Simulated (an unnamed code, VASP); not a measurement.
## Two plane-wave programs on Br

```
Br
1.0
     3.32809   -1.95172    0.00000
     3.32809    1.95172    0.00000
     0.00000    0.00000    8.47323
Br
4
Cartesian
  3.3281 -1.3298 1.0246
  3.3281 -0.6219 5.2612
  3.3281 1.3298 7.4486
  3.3281 0.6219 3.2120
```

Alike in both runs: task single point; functional LDA; k mesh 9 × 9 × 4; occupations methfessel-paxton of order 1, width 0.1 eV; no spin polarisation.

```csv
,VASP,unnamed code
version,VASP 6.6.1,unnamed code
potentials or method,"VASP PAW LDA potentials, release 64 (Br)","plane waves (420 eV) with PAW, scalar-relativistic"
plane-wave cutoff (eV),520,420
valence electrons in the cell,28,28
```

|  | VASP | unnamed code | unnamed code less VASP |
| --- | --- | --- | --- |
| pressure (GPa) | 0.0 | 0.0 | -0.08 |
| traceless stress, the component that is largest in VASP (GPa) | 0.07 | 0.07 | +0.005 |

The unnamed code warns that its potentials were made for another functional, while VASP's fit it. LDA's correlation is that of Perdew and Zunger in VASP and of Perdew and Wang (1992) in the unnamed code.

Cost of the runs:

- unnamed code: 2.8 s of wall time on 2 threads of an Arm Neoverse V2, started by `dft run input.yaml --threads 2 --pin off --max-ram 5120MiB --backend cpu --events-out ev --progress --plain --runs-dir out`.

Each time is that of a single run on a host shared with other jobs, which can slow it. A time includes anything else that the run computed. The unnamed code was a development build.
